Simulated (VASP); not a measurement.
Write the native input for VASP 6.6.1 that does the following.

| Property | Result |
| --- | --- |
| Task | single point |
| Functional | r2SCAN |
| Potentials or basis | VASP PAW PBE potentials, release 64 (Li_sv, Mn_pv, O) |
| Cutoff | 520 eV |
| k mesh | 4 × 8 × 4 |
| Occupations | fermi-dirac, width 0.05 eV |
| Spin | collinear spin, antiferromagnetic start |
| Starting moments | [0.0, 0.0, 0.0, 0.0, 4.5, -4.5, 0.0, 0.0, 0.0, 0.0] μB |
| Hubbard terms | Mn d U = 2.7 eV |
| Dipole correction | no |
| Further INCAR settings | ALGO = Normal; EDIFF = 1e-06; NBANDS = 46 |

The system is Li2MnO2.

```
Li Mn O
1.0
     6.39000    0.00000    0.00000
    -1.59750    2.76695    0.00000
     0.00000    0.00000    5.30300
Li Mn O
4 2 4
Direct
  0.33333 0.33333 0.39100
  0.16667 0.66667 0.60900
  0.83333 0.33333 0.39100
  0.66667 0.66667 0.60900
  0.00000 0.00000 0.00000
  0.50000 0.00000 0.00000
  0.16667 0.66667 0.24900
  0.33333 0.33333 0.75100
  0.66667 0.66667 0.24900
  0.83333 0.33333 0.75100
```

The input as run:

POSCAR

```
Li2MnO2
1.0
    6.3900000000      0.0000000000      0.0000000000
   -1.5975000000      2.7669511700      0.0000000000
    0.0000000000      0.0000000000      5.3030000000
Li Mn O
4 2 4
Direct
    0.3333333300      0.3333333300      0.3910000000
    0.1666666700      0.6666666700      0.6090000000
    0.8333333300      0.3333333300      0.3910000000
    0.6666666700      0.6666666700      0.6090000000
    0.0000000000      0.0000000000      0.0000000000
    0.5000000000      0.0000000000      0.0000000000
    0.1666666700      0.6666666700      0.2490000000
    0.3333333300      0.3333333300      0.7510000000
    0.6666666700      0.6666666700      0.2490000000
    0.8333333300      0.3333333300      0.7510000000
```

INCAR.step1

```
ALGO = Normal
EDIFF = 1E-4
ENCUT = 520
GGA = PE
ISMEAR = -1
ISPIN = 2
LASPH = True
LCHARG = False
LDAU = True
LDAUJ = 0 0 0
LDAUL = -1 2 -1
LDAUTYPE = 2
LDAUU = 0 2.7 0
LMAXMIX = 4
LREAL = False
LWAVE = True
MAGMOM = 0 0 0 0 4.5 -4.5 0 0 0 0
NBANDS = 46
NELM = 150
PREC = Accurate
SIGMA = 0.05
```

INCAR.step2

```
ALGO = Normal
EDIFF = 1E-6
ENCUT = 520
ISIF = 2
ISMEAR = -1
ISPIN = 2
ISTART = 1
LASPH = True
LCHARG = False
LDAU = True
LDAUJ = 0 0 0
LDAUL = -1 2 -1
LDAUPRINT = 1
LDAUTYPE = 2
LDAUU = 0 2.7 0
LMAXMIX = 4
LMIXTAU = True
LORBIT = 11
LREAL = False
LWAVE = False
MAGMOM = 0 0 0 0 4.5 -4.5 0 0 0 0
METAGGA = R2SCAN
NBANDS = 46
NELM = 150
PREC = Accurate
SIGMA = 0.05
```

KPOINTS

```
k-points
0
Gamma
  4 8 4
```

Potentials or basis: VASP PAW PBE potentials, release 64 (Li_sv, Mn_pv, O).

Command:

```bash
$ cat potpaw_PBE.64/Li_sv/POTCAR potpaw_PBE.64/Mn_pv/POTCAR potpaw_PBE.64/O/POTCAR > POTCAR
$ cp INCAR.step1 INCAR
$ mpirun -np 1 vasp_std > vasp.out
$ cp INCAR.step2 INCAR
$ mpirun -np 1 vasp_std > vasp.out
```

It gave:

The largest force is 0.871 eV/Å, the band gap on the k mesh is 3.56 eV and the net moment is 0.00 μB per cell. The site moments are Li +0.00, -0.00 (each value once); Mn +4.62, -4.62; O +0.03, -0.03 (each value once) μB and the valence electrons inside the program's atomic spheres are Li 2.07; Mn 11.30; O 5.05.

Caveat: the PAW data sets were made with another functional, which shifts forces and pressure a little.

Run time: 37 min on 1 thread of Oxide Virtual Turin-like Processor (shared host), peak memory 0.41 GiB.
